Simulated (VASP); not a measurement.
# Si5C3 (R-3m) in VASP: single point with PBE

Aim: the single point of Si5C3 with PBE.

Program: VASP 6.6.1. These are calculated values, not measurements. Logs are shortened: lines on timing, memory, paths and dates and some standing lists are left out, and cuts for length are marked.

### 1 The cell of the first run

It takes space group R-3m (No. 166, trigonal). The conventional cell has a = 7.669 Å, b = 7.669 Å, c = 8.887 Å, α = 90.00°, β = 90.00°, γ = 120.00°. Si (site symmetry 3m) has 2 C at 1.80 to 2.03 Å and 3 Si at 2.28 Å within 2.4 Å. Within 3.0 Å of Si (site symmetry 2/m) lie 2 Si at 2.28 Å and 2 C at 2.66 Å. C (site symmetry 3m) has 1 C at 1.23 Å within 1.7 Å. C (site symmetry -3m) has 8 Si at 2.03 to 2.66 Å within 2.7 Å.

The cell was generated, and may not be a known phase.

### 2 Single point, PBE

The input, INCAR:

```
PREC = Accurate ; ENCUT = 600
EDIFF = 1E-6 ; ISMEAR = 0
SIGMA = 0.2 ; LREAL = False
LASPH = True ; NELM = 120
ALGO = Normal ; ISIF = 2
LWAVE = False ; LCHARG = False
GGA = PE ; NBANDS = 26
GGA_COMPAT = False
```

The input, KPOINTS:

```
Automatic mesh
0
Gamma
  3 3 3
```

The input, POSCAR:

```
Si5C3
1.0
    3.8346451966      2.2139334365      2.9623847306
   -3.8346451966      2.2139334365      2.9623847306
    0.0000000000     -4.4278668730      2.9623847306
Si C
5 3
Direct
    0.7714771869      0.7714771869      0.7714771869
    0.2285228131      0.2285228131      0.2285228131
    0.0000000000      0.0000000000      0.5000000000
    0.5000000000      0.0000000000      0.0000000000
    0.0000000000      0.5000000000      0.0000000000
    0.4306657914      0.4306657914      0.4306657914
    0.5693342086      0.5693342086      0.5693342086
    0.0000000000      0.0000000000      0.0000000000
```

Potentials or basis: VASP PAW PBE potentials, release 64 (Si, C).

On the command line:

```
> cat potpaw_PBE.64/Si/POTCAR potpaw_PBE.64/C/POTCAR > POTCAR
> mpirun -np 1 vasp_std > vasp.out
```

OUTCAR:

```text
PREC = Accurate
   ENCUT = 600
   EDIFF = 1E-6
   ISMEAR = 0
   LREAL = False
   LASPH = True
   NELM = 120
   ISIF = 2
   GGA = PE

 ion  position               nearest neighbor table
   1  0.771  0.771  0.771-   7 1.80   8 2.03   3 2.28   4 2.28   5 2.28
   2  0.229  0.229  0.229-   6 1.80   8 2.03   3 2.28   4 2.28   5 2.28
   3  0.000  0.000  0.500-   1 2.28   2 2.28
   4  0.500  0.000  0.000-   1 2.28   2 2.28
   5  0.000  0.500  0.000-   1 2.28   2 2.28
   6  0.431  0.431  0.431-   7 1.23   2 1.80
   7  0.569  0.569  0.569-   6 1.23   1 1.80
   8  0.000  0.000  0.000-   1 2.03   2 2.03

  LATTYP: Found a trigonal (rhomboedric) cell.
 ALAT       =     5.3274504537
 COS(alpha) =    -0.0361950907

  Lattice vectors:

 A1 = (   3.8346451966,   2.2139334365,   2.9623847306)
 A2 = (  -3.8346451966,   2.2139334365,   2.9623847306)
 A3 = (   0.0000000000,  -4.4278668730,   2.9623847306)

Analysis of symmetry for initial positions (statically):
=====================================================================
 Subroutine PRICEL returns:
 Original cell was already a primitive cell.

 Routine SETGRP: Setting up the symmetry group for a
 trigonal (rhombohedral) supercell.

 Subroutine GETGRP returns: Found 12 space group operations
 (whereof 12 operations were pure point group operations)
 out of a pool of 12 trial point group operations.

The static configuration has the point symmetry D_3d.

Analysis of symmetry for dynamics (positions and initial velocities):
=====================================================================
 Subroutine PRICEL returns:
 Original cell was already a primitive cell.

 Routine SETGRP: Setting up the symmetry group for a
 trigonal (rhombohedral) supercell.

 Subroutine GETGRP returns: Found 12 space group operations
 (whereof 12 operations were pure point group operations)
 out of a pool of 12 trial point group operations.

The dynamic configuration has the point symmetry D_3d.

 Subroutine INISYM returns: Found 12 space group operations
 (whereof 12 operations are pure point group operations),
[... 79 lines left out ...]
 SYSTEM =  unknown system
   PREC   = accura    normal or accurate (medium, high low for compatibility)
   ISTART =      0    job   : 0-new  1-cont  2-samecut
   ICHARG =      2    charge: 1-file 2-atom 10-const
   ISPIN  =      1    spin polarized calculation?
   LNONCOLLINEAR =      F non collinear calculations
   LSORBIT =      F    spin-orbit coupling
   LASPH  =      T    aspherical Exc in radial PAW
   ENCUT  =  600.0 eV  44.10 Ry    6.64 a.u.  10.64 10.64 10.64*2*pi/ulx,y,z
   NELM   =    120;   NELMIN=  2; NELMDL= -5     # of ELM steps
   EDIFF  = 0.1E-05   stopping-criterion for ELM
   LREAL  =      F    real-space projection
[... 7 lines left out ...]
   TEBEG  =    0.0;   TEEND  =   0.0 temperature during run
   PSTRESS=    0.0 pullay stress
   NELECT =      32.0000    total number of electrons
   NUPDOWN=      -1.0000    fix difference up-down
   EMIN   =  10.00;   EMAX   =-10.00  energy-range for DOS
   EFERMI =   0.00;   METHOD = LEGACY
   ISMEAR =     0;   SIGMA  =   0.20  broadening in eV -4-tet -1-fermi 0-gaus
   EFERMI_NEDOS =   21; number of points for ismear=-14 and -15
   IALGO  =     38    algorithm
   IMIX   =      4    mixing-type and parameters
     AMIX     =   0.40;   BMIX     =  1.00
     AMIX_MAG =   1.60;   BMIX_MAG =  1.00
  volume/ion in A,a.u.               =      18.86       127.29
  Fermi-wavevector in a.u.,A,eV,Ry     =   0.976257  1.844858 12.967400  0.953077
  Thomas-Fermi vector in A             =   2.106861
   LORBIT       =      0    0 simple, 1 ext, 2 COOP (PROOUT), +10 PAW based schemes
   GGA     = PE    functional components
   LHFCALC =     F    Hartree Fock is set to
   AEXX    =    0.0000 exact exchange contribution
   IVDW    =     0    specifies the selected vdW correction
   LEPSILON=     F    determine dielectric tensor
   LRPA    =     F    only Hartree local field effects (RPA)
 non-spin polarized calculation
 Gauss-broadening in eV      SIGMA  =   0.20
  energy-cutoff  :      600.00
  volume of cell :      150.90
 maximum number of plane-waves:      5045
 NGX is ok and might be reduce to    42

 number of electron      32.0000002 magnetization

 Free energy of the ion-electron system (eV)
  ---------------------------------------------------
  ext. energy  EPLUGINS =         0.00000000
  ---------------------------------------------------
  free energy    TOTEN  =       -43.36197148 eV

  energy without entropy =      -43.29802708  energy(sigma->0) =      -43.32999928

 E-fermi :   3.8169     XC(G=0):  -8.9354

 val. band max:        3.7831768521   @ k =  -0.3333   0.3333   0.3333
 cond. band min:       3.9391154308   @ k =   0.3333   0.3333   0.3333
 fundamental gap:      0.1559385787
 Fermi energy:         3.8169446101

 k-point     1 :       0.0000    0.0000    0.0000
  band No.  band energies     occupation
      1     -10.3259      2.00000
      2      -8.7019      2.00000
      3      -6.6100      2.00000
      4      -4.0326      2.00000
      5      -3.4633      2.00000
      6      -3.4633      2.00000
[... 163 lines left out ...]
     25       8.5231      0.00000
     26       8.9448      0.00000

------------------------ aborting loop because EDIFF is reached ----------------------------------------

  FORCE on cell =-STRESS in cart. coord.  units (eV):
  Direction    XX          YY          ZZ          XY          YZ          ZX
  --------------------------------------------------------------------------------------
  -------------------------------------------------------------------------------------
  Total        0.3068057      0.3068057      0.2401875     -0.0000000     -0.0000000      0.0000000
  in kB        3.2575537      3.2575537      2.5502252     -0.0000000     -0.0000000      0.0000000
  external PRESSURE =       3.0217775 kB  Pullay stress =       0.0000000 kB

 VOLUME and BASIS-vectors are now :
 -----------------------------------------------------------------------------
  energy-cutoff  :      600.00
  volume of cell :      150.90
      direct lattice vectors                 reciprocal lattice vectors
     3.834645197  2.213933437  2.962384731     0.130390160  0.075280794  0.112521959
    -3.834645197  2.213933437  2.962384731    -0.130390160  0.075280794  0.112521959
     0.000000000 -4.427866873  2.962384731     0.000000000 -0.150561588  0.112521959

 POSITION                                       TOTAL-FORCE (eV/Angst)
 -----------------------------------------------------------------------------------
      0.00000      0.00000      6.85624        -0.000000     -0.000000     -0.084791
      0.00000      0.00000      2.03092        -0.000000      0.000000      0.084791
      0.00000     -2.21393      1.48119        -0.000000      0.000000     -0.000000
      1.91732      1.10697      1.48119         0.000000      0.000000     -0.000000
     -1.91732      1.10697      1.48119         0.000000      0.000000     -0.000000
      0.00000      0.00000      3.82739        -0.000000     -0.000000     -0.110543
      0.00000      0.00000      5.05976        -0.000000     -0.000000      0.110543
      0.00000      0.00000      0.00000        -0.000000      0.000000     -0.000000
 -----------------------------------------------------------------------------------
    total drift:                               -0.000000      0.000000      0.000000

  FREE ENERGIE OF THE ION-ELECTRON SYSTEM (eV)
  ---------------------------------------------------
  free  energy   TOTEN  =       -43.3619714825 eV

  energy  without entropy=      -43.2980270832  energy(sigma->0) =      -43.32999928
```

stdout:

```text
POSCAR found type information on POSCAR SiC
 POSCAR found :  2 types and       8 ions
 scaLAPACK will be used
 LDA part: xc-table for (Slater+PW92), standard interpolation
 POSCAR, INCAR and KPOINTS ok, starting setup
 FFT: planning ... GRIDC
 FFT: planning ... GRID_SOFT
 FFT: planning ... GRID
 WAVECAR not read
 entering main loop
```

Run time: 40 s. Hardware: 1 thread of Intel Xeon (Emerald Rapids), shared host; peak memory 0.31 GiB.

Results:

```
Free energy            : -43.3620 eV
Pressure               : 0.3 GPa
Largest force          : 0.111 eV/Å
Band gap on the k mesh : zero (bands 16 and 17 overlap by 0.19 eV)
```

Forces on the atoms (eV/Å):
```
Si   0.000  0.000 -0.085
Si   0.000  0.000  0.085
Si   0.000  0.000  0.000
Si   0.000  0.000  0.000
Si   0.000  0.000  0.000
C    0.000  0.000 -0.111
C    0.000  0.000  0.111
C    0.000  0.000  0.000
```

Caveat: the k points lie up to 0.39 Å⁻¹ apart; semilocal functionals underestimate gaps, and a narrow one can read as zero.

The gap in the log of VASP goes by the Fermi energy; the results here count the filled bands.